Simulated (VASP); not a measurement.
# Sn (Immm) in VASP: notebook, part 2 of 2

VASP 6.6.1. Earlier steps stand in the parts before.

## Step 3: Single point, PBEsol (strain +0.025 along x and y, +0.000 along z)

INCAR reads:

```
SYSTEM = Sn
  PREC = Accurate
  ENCUT = 520
  EDIFF = 1E-7
  ISMEAR = 0
  SIGMA = 0.15
  LREAL = .FALSE.
  LASPH = .TRUE.
  NELM = 100
  ALGO = Fast
  ISIF = 2
  LWAVE = .FALSE.
  LCHARG = .FALSE.
  GGA = PS
  NBANDS = 13
```

KPOINTS reads:

```
Automatic mesh
0
G
  20 20 20
  0 0 0
```

POSCAR reads:

```
Sn
1.0
   -1.7697024750      1.8199356750      2.3383420000
    1.7697024750     -1.8199356750      2.3383420000
    1.7697024750      1.8199356750     -2.3383420000
Sn
1
Direct
    0.0000000000      0.0000000000      0.0000000000
```

Potentials or basis: VASP PAW PBE potentials, release 64 (Sn_d).

Launch:

```console
$ cat potpaw_PBE.64/Sn_d/POTCAR > POTCAR
$ mpirun -np 1 vasp_std > vasp.out
```

OUTCAR:

```text
SYSTEM = Sn
   PREC = Accurate
   ENCUT = 520
   EDIFF = 1E-7
   ISMEAR = 0
   LREAL = .FALSE.
   LASPH = .TRUE.
   NELM = 100
   ISIF = 2
   GGA = PS

 ion  position               nearest neighbor table
   1  0.000  0.000  0.000-

  LATTYP: Found a body centered orthorhombic cell.
 ALAT       =     3.5394049500
 B/A-ratio  =     1.0283851103
 C/A-ratio  =     1.3213192800

  Lattice vectors:

 A1 = (  -1.7697024750,   1.8199356750,   2.3383420000)
 A2 = (   1.7697024750,  -1.8199356750,   2.3383420000)
 A3 = (   1.7697024750,   1.8199356750,  -2.3383420000)

Analysis of symmetry for initial positions (statically):
=====================================================================
 Subroutine PRICEL returns:
 Original cell was already a primitive cell.

 Routine SETGRP: Setting up the symmetry group for a
 body centered orthorhombic supercell.

 Subroutine GETGRP returns: Found  8 space group operations
 (whereof  8 operations were pure point group operations)
 out of a pool of  8 trial point group operations.

The static configuration has the point symmetry D_2h.

Analysis of symmetry for dynamics (positions and initial velocities):
=====================================================================
 Subroutine PRICEL returns:
 Original cell was already a primitive cell.

 Routine SETGRP: Setting up the symmetry group for a
 body centered orthorhombic supercell.

 Subroutine GETGRP returns: Found  8 space group operations
 (whereof  8 operations were pure point group operations)
 out of a pool of  8 trial point group operations.

The dynamic configuration has the point symmetry D_2h.

 Subroutine INISYM returns: Found  8 space group operations
 (whereof  8 operations are pure point group operations),
 and found     1 'primitive' translations

----------------------------------------------------------------------------------------

                                     Primitive cell

  volume of cell :      30.1248

  direct lattice vectors                    reciprocal lattice vectors
    -1.769702475  1.819935675  2.338342000     0.000000000  0.274734985  0.213826720
     1.769702475 -1.819935675  2.338342000     0.282533368  0.000000000  0.213826720
     1.769702475  1.819935675 -2.338342000     0.282533368  0.274734985  0.000000000

  length of vectors
     3.451355679  3.451355679  3.451355679     0.348139596  0.354326079  0.394086812

  position of ions in fractional coordinates (direct lattice)
     0.000000000  0.000000000  0.000000000

  ion indices of the primitive-cell ions
   primitive index   ion index
                 1           1

----------------------------------------------------------------------------------------

 KPOINTS: Automatic mesh

Automatic generation of k-mesh.
 Grid dimensions read from file:
 generate k-points for:   20   20   20

 Generating k-lattice:

  Cartesian coordinates                     Fractional coordinates (reciprocal lattice)
     0.000000000  0.013736749  0.010691336     0.050000000  0.000000000  0.000000000
     0.014126668  0.000000000  0.010691336     0.000000000  0.050000000 -0.000000000
     0.014126668  0.013736749  0.000000000     0.000000000 -0.000000000  0.050000000

  Length of vectors
     0.017406980  0.017716304  0.019704341

  Shift w.r.t. Gamma in fractional coordinates (k-lattice)
     0.000000000  0.000000000  0.000000000

 Subroutine IBZKPT returns following result:
 ===========================================

 Found   1166 irreducible k-points:

 Following reciprocal coordinates:
            Coordinates               Weight
  0.000000  0.000000  0.000000      1.000000
  0.050000  0.000000  0.000000      4.000000
  0.100000  0.000000  0.000000      4.000000
  0.150000  0.000000  0.000000      4.000000
  0.200000  0.000000  0.000000      4.000000
  0.250000  0.000000  0.000000      4.000000
[... 16 lines left out ...]
 -0.450000  0.050000  0.000000      8.000000
 -0.400000  0.050000  0.000000      8.000000
 [... further k-points ...]
   k-points           NKPTS =   1166   k-points in BZ     NKDIM =   1166   number of bands    NBANDS=     13
   number of dos      NEDOS =    301   number of ions     NIONS =      1
   total plane-waves  NPLWV =  21952
   dimension x,y,z NGX =    28 NGY =   28 NGZ =   28
   dimension x,y,z NGXF=    56 NGYF=   56 NGZF=   56
   ions per type =               1
   NGX,Y,Z   is equivalent  to a cutoff of  13.49, 13.49, 13.49 a.u.
   NGXF,Y,Z  is equivalent  to a cutoff of  26.97, 26.97, 26.97 a.u.
 SYSTEM =  Sn
   PREC   = accura    normal or accurate (medium, high low for compatibility)
   ISTART =      0    job   : 0-new  1-cont  2-samecut
   ICHARG =      2    charge: 1-file 2-atom 10-const
   ISPIN  =      1    spin polarized calculation?
   LNONCOLLINEAR =      F non collinear calculations
   LSORBIT =      F    spin-orbit coupling
   LASPH  =      T    aspherical Exc in radial PAW
   ENCUT  =  520.0 eV  38.22 Ry    6.18 a.u.   6.42  6.42  6.42*2*pi/ulx,y,z
   NELM   =    100;   NELMIN=  2; NELMDL= -5     # of ELM steps
   EDIFF  = 0.1E-06   stopping-criterion for ELM
   LREAL  =      F    real-space projection
   EDIFFG = 0.1E-05   stopping-criterion for IOM
   NSW    =      0    number of steps for IOM
   IBRION =     -1    ionic relax: 0-MD 1-quasi-New 2-CG
   NFREE  =      0    steps in history (QN), initial steepest desc. (CG)
   ISIF   =      2    stress and relaxation
   ISYM   =      2    0-nonsym 1-usesym 2-fastsym
   POTIM  = 0.5000    time-step for ionic-motion
   TEBEG  =    0.0;   TEEND  =   0.0 temperature during run
   PSTRESS=    0.0 pullay stress
   NELECT =      14.0000    total number of electrons
   NUPDOWN=      -1.0000    fix difference up-down
   EMIN   =  10.00;   EMAX   =-10.00  energy-range for DOS
   EFERMI =   0.00;   METHOD = LEGACY
   ISMEAR =     0;   SIGMA  =   0.15  broadening in eV -4-tet -1-fermi 0-gaus
   EFERMI_NEDOS =   21; number of points for ismear=-14 and -15
   IALGO  =     68    algorithm
   IMIX   =      4    mixing-type and parameters
     AMIX     =   0.40;   BMIX     =  1.00
     AMIX_MAG =   1.60;   BMIX_MAG =  1.00
  volume/ion in A,a.u.               =      30.12       203.29
  Fermi-wavevector in a.u.,A,eV,Ry     =   1.268069  2.396302 21.878139  1.607998
  Thomas-Fermi vector in A             =   2.401183
   LORBIT       =      0    0 simple, 1 ext, 2 COOP (PROOUT), +10 PAW based schemes
   GGA     = PS    functional components
   LHFCALC =     F    Hartree Fock is set to
   AEXX    =    0.0000 exact exchange contribution
   IVDW    =     0    specifies the selected vdW correction
   LEPSILON=     F    determine dielectric tensor
   LRPA    =     F    only Hartree local field effects (RPA)
 non-spin polarized calculation
 RMM-DIIS sequential band-by-band and
 Gauss-broadening in eV      SIGMA  =   0.15
  energy-cutoff  :      520.00
  volume of cell :       30.12
 maximum number of plane-waves:       829
 NGX is ok and might be reduce to    28

 number of electron      14.0000002 magnetization

 Free energy of the ion-electron system (eV)
  ---------------------------------------------------
  ext. energy  EPLUGINS =         0.00000000
  ---------------------------------------------------
  free energy    TOTEN  =        -4.16993235 eV

  energy without entropy =       -4.16390658  energy(sigma->0) =       -4.16691946

 E-fermi :   6.8173     XC(G=0): -10.0284

 val. band max:        6.8166978990   @ k =  -0.3000   0.5000   0.1000
 cond. band min:       6.8219767727   @ k =   0.3000   0.2500   0.2000
 fundamental gap:      0.0052788737
 Fermi energy:         6.8173087636

 k-point     1 :       0.0000    0.0000    0.0000
  band No.  band energies     occupation
      1     -14.6396      2.00000
      2     -14.6274      2.00000
      3     -14.6006      2.00000
      4     -14.5895      2.00000
      5     -14.5468      2.00000
      6      -3.6460      2.00000
      7      13.4696      0.00000
      8      13.5599      0.00000
      9      13.9517      0.00000
     10      17.3823      0.00000
     11      17.6575      0.00000
     12      18.2362      0.00000
     13      18.2900      0.00000
[... 353 lines left out ...]
 k-point    24 :      -0.4000    0.0500    0.0000
  band No.  band energies     occupation
      1     -14.6271      2.00000
      2     -14.6181      2.00000
      3     -14.5998      2.00000
      4     -14.5319      2.00000
      5     -14.5166      2.00000
      6      -1.0105      2.00000
      7       4.3044      2.00000
      8      11.5776      0.00000
      9      12.3358      0.00000
     10      15.9111      0.00000
     11      16.5040      0.00000
     12      17.5714      0.00000
     13      19.4076      0.00000

 [... further k-points ...]

------------------------ aborting loop because EDIFF is reached ----------------------------------------

  FORCE on cell =-STRESS in cart. coord.  units (eV):
  Direction    XX          YY          ZZ          XY          YZ          ZX
  --------------------------------------------------------------------------------------
  -------------------------------------------------------------------------------------
  Total       -0.9567656     -1.0640543     -0.9871600      0.0000000      0.0000000      0.0000000
  in kB      -50.8852394    -56.5913499    -52.5017555      0.0000000      0.0000000      0.0000000
  external PRESSURE =     -53.3261149 kB  Pullay stress =       0.0000000 kB

 VOLUME and BASIS-vectors are now :
 -----------------------------------------------------------------------------
  energy-cutoff  :      520.00
  volume of cell :       30.12
      direct lattice vectors                 reciprocal lattice vectors
    -1.769702475  1.819935675  2.338342000     0.000000000  0.274734985  0.213826720
     1.769702475 -1.819935675  2.338342000     0.282533368  0.000000000  0.213826720
     1.769702475  1.819935675 -2.338342000     0.282533368  0.274734985  0.000000000

 POSITION                                       TOTAL-FORCE (eV/Angst)
 -----------------------------------------------------------------------------------
      0.00000      0.00000      0.00000         0.000000      0.000000      0.000000
 -----------------------------------------------------------------------------------
    total drift:                               -0.000000     -0.000000     -0.000000

  FREE ENERGIE OF THE ION-ELECTRON SYSTEM (eV)
  ---------------------------------------------------
  free  energy   TOTEN  =        -4.1699323457 eV

  energy  without entropy=       -4.1639065766  energy(sigma->0) =       -4.16691946
```

stdout:

```text
POSCAR found type information on POSCAR Sn
 POSCAR found :  1 types and       1 ions
 scaLAPACK will be used
 -----------------------------------------------------------------------------
|                                                                             |
[... 28 lines left out ...]
WARNING in EDDRMM: call to ZHEGV failed, returncode =   8  4     11
WARNING in EDDRMM: call to ZHEGV failed, returncode =   6  3     10
WARNING in EDDRMM: call to ZHEGV failed, returncode =   6  3     12
WARNING in EDDRMM: call to ZHEGV failed, returncode =   6  3     11
WARNING in EDDRMM: call to ZHEGV failed, returncode =   6  3     12
WARNING in EDDRMM: call to ZHEGV failed, returncode =   6  3     10
WARNING in EDDRMM: call to ZHEGV failed, returncode =   6  3     11
 num prob RMM:  14    -0.416993234573E+01    0.92161E-07   -0.17119E-07 22741   0.453E-03
```

Wall time 3.9 min (1 thread of Intel Xeon 6975P-C (Granite Rapids), shared host); peak memory 0.5 GiB.

What came out:

| Quantity | Value |
| --- | --- |
| Free energy | -4.1699 eV |
| Pressure | -5.3 GPa |
| Band gap on the k mesh | zero (bands 7 and 8 overlap by 8.54 eV) |

Stress tensor (GPa, compression positive):
```
-5.09  0.00  0.00
 0.00 -5.66  0.00
 0.00  0.00 -5.25
```

Levels at points of the mesh, in eV from the Fermi level:
| k point | band 3 | band 4 | band 5 | band 6 | band 7 | band 8 | band 9 | band 10 | band 11 | band 12 |
| --- | --- | --- | --- | --- | --- | --- | --- | --- | --- | --- |
| (0.00, 0.00, 0.00) | -21.42 | -21.41 | -21.36 | -10.46 | 6.65 | 6.74 | 7.13 | 10.56 | 10.84 | 11.42 |
| (0.50, 0.00, 0.00) | -21.42 | -21.34 | -21.32 | -6.79 | -4.17 | 4.78 | 5.79 | 9.11 | 9.78 | 10.11 |
| (0.00, 0.50, 0.00) | -21.41 | -21.33 | -21.32 | -6.56 | -4.11 | 4.39 | 5.46 | 8.65 | 9.25 | 10.10 |
| (0.50, 0.50, 0.00) | -21.34 | -21.33 | -21.30 | -5.39 | -3.45 | 2.02 | 2.54 | 5.47 | 5.93 | 18.28 |
| (0.50, 0.50, 0.50) | -21.33 | -21.31 | -21.31 | -4.39 | -2.76 | 0.99 | 1.58 | 4.34 | 5.21 | 18.66 |

Caveat: the cell differs from its parent crystal (strain +0.025 along x and y, +0.000 along z); the cell stands under tension; the PAW data sets were made with another functional, which shifts forces and pressure a little; spin-orbit coupling is left out, which moves the levels of the heavy elements.
